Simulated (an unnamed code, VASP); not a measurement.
## One calculation of MnSb, two programs

```
Mn Sb
1.0
     4.13000    0.00000    0.00000
    -2.06500    3.57668    0.00000
     0.00000    0.00000    5.80000
Mn Sb
2 2
Direct
  0.00000 0.00000 0.00000
  0.00000 0.00000 0.50000
  0.33333 0.66667 0.25000
  0.66667 0.33333 0.75000
```

Alike in both runs: task single point; functional PBE; k mesh 8 × 8 × 6; occupations gaussian, width 0.05 eV; collinear spin.

|  | VASP | unnamed code |
| --- | --- | --- |
| version | VASP 6.6.1 | unnamed code |
| potentials or method | VASP PAW PBE potentials, release 64 (Mn_pv, Sb) | scalar-relativistic, plane waves, PAW |
| plane-wave cutoff (eV) | 520 | 420 |
| valence electrons in the cell | 36 | 60 |

The unnamed code gave:

- gap on the k mesh at the Fermi level (eV): none
- pressure (GPa): -3.1
- traceless stress, the component that is largest in VASP (GPa): -1.06
- net moment per atom (μB): 1.66
- size of the moment on the site where the two differ most (μB): 3.40

Question: Estimate VASP's values.

Answer: gap on the k mesh at the Fermi level (eV): none; pressure (GPa): -3.1; traceless stress, the component that is largest in VASP (GPa): -1.04; net moment per atom (μB): 1.65; size of the moment on the site where the two differ most (μB): 3.37.

Site moments also hang on the region over which each program counts them. A gap of «none» marks a metal or a gap that the smearing closes. VASP's potentials hold 36 valence electrons a cell and the unnamed code's 60, so a difference there can come from the potentials and not from the codes.

Spin-orbit coupling is off throughout.

Run times:

- unnamed code: 162 s of wall time on 4 threads of an Intel Xeon Gold 6455B (Sapphire Rapids), started by `dft run input.yaml --threads 4 --pin off --max-ram 9216MiB --backend cpu --events-out ev --progress --plain --runs-dir out`.

Each time is that of a single run on a shared host, so it is rough. A run may also have computed things that aren't shown. The unnamed code was a development build. These times show the scale of the cost.
